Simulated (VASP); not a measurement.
Input of a VASP 6.6.1 run:

Contents of INCAR:

```
SYSTEM = Hf4Si
ALGO = Normal
EDIFF = 1E-7
EDIFFG = -0.01
ENCUT = 500
GGA = PE
GGA_COMPAT = .False.
IBRION = 2
ISIF = 3
ISMEAR = 0
KPAR = 8
LASPH = .True.
LCHARG = .False.
LREAL = .False.
LWAVE = .False.
NELM = 120
NELMIN = 4
NSW = 100
PREC = Accurate
SIGMA = 0.1
```

File KPOINTS:

```
k-points
0
Gamma
  12 12 12
  0 0 0
```

Contents of POSCAR:

```
Hf4Si
1.0
   -1.7431953133      1.7431953133      8.3677249736
    1.7431953133     -1.7431953133      8.3677249736
    1.7431953133      1.7431953133     -8.3677249736
Hf Si
4 1
Direct
    0.1915828886      0.1915828886      0.0000000000
    0.5843793062      0.5843793062      0.0000000000
    0.4156206938      0.4156206938      0.0000000000
    0.8084171114      0.8084171114      0.0000000000
    0.0000000000      0.0000000000      0.0000000000
```

Potentials or basis: VASP PAW PBE potentials, release 64 (Hf_pv, Si).

Launch:

```console
$ cat potpaw_PBE.64/Hf_pv/POTCAR potpaw_PBE.64/Si/POTCAR > POTCAR
$ mpirun -np 8 vasp_std > vasp.out
```

Question: What does it give for the band gap on the k mesh?

Answer: Zero (bands 22 and 23 overlap by 1.54 eV).

Question: Estimate the relaxed cell.

Answer: a = 8.802 Å, b = 8.802 Å, c = 8.802 Å, α = 157.28°, β = 157.28°, γ = 32.35°.

The path:
```tsv
step	energy change (eV)	largest force (eV/Å)	pressure (GPa)	volume (Å³)
1	0.0000	0.0271	-0.28	101.71
2	-0.0003	0.0188	0.35	101.19
3	-0.0004	0.0221	0.12	101.38
4	-0.0008	0.0172	0.11	101.42
5	-0.0015	0.0232	0.08	101.53
6	-0.0011	0.0449	0.04	101.73
7	-0.0017	0.0270	0.06	101.59
8	-0.0017	0.0148	-0.18	101.82
9	-0.0018	0.0154	-0.05	101.70
10	-0.0018	0.0146	0.06	101.61
11	-0.0018	0.0079	0.01	101.65
```

Caveat: spin-orbit coupling is left out, which moves the levels of the heavy elements.

Timing: the PBE cell relaxation behind this (5 atoms in its input) took 16 min of wall time on 8 MPI ranks of Intel Xeon 6975P-C (Granite Rapids). The host was shared with other jobs.
